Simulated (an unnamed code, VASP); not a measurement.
## One calculation of Zr, two programs

```
CELL_PARAMETERS angstrom
2.65435 -5.37560 0.00000
2.65435 5.37560 0.00000
0.00000 0.00000 3.16359
ATOMIC_POSITIONS crystal
Zr 0.13415 0.86585 0.00000
Zr 0.63415 0.36585 0.50000
Zr 0.86585 0.13415 0.00000
Zr 0.36585 0.63415 0.50000
```

Alike in both runs: functional PBEsol; k mesh 10 × 10 × 14; occupations gaussian, width 0.1 eV; no spin polarisation.

The unnamed code relaxed the structure, and its values are those at the end. VASP's run is a single point on that final structure, the one shown.

```csv
,VASP,unnamed code
version,VASP 6.6.1,unnamed code
potentials or method,"VASP PAW PBE potentials, release 64 (Zr_sv)","scalar-relativistic, plane waves, PAW"
plane-wave cutoff (eV),520,420
valence electrons in the cell,48,48
```

|  | VASP | unnamed code | unnamed code less VASP |
| --- | --- | --- | --- |
| gap on the k mesh at the Fermi level (eV) | none | none | - |
| pressure (GPa) | 0.1 | 0.0 | -0.08 |

VASP's potentials were made for PBE, not for PBEsol. A gap of «none» marks a metal or a gap that the smearing closes. The functional is the same, so the differences come from potentials, cutoffs and numerics. The unnamed code's warnings: structure snapped to symmetry.
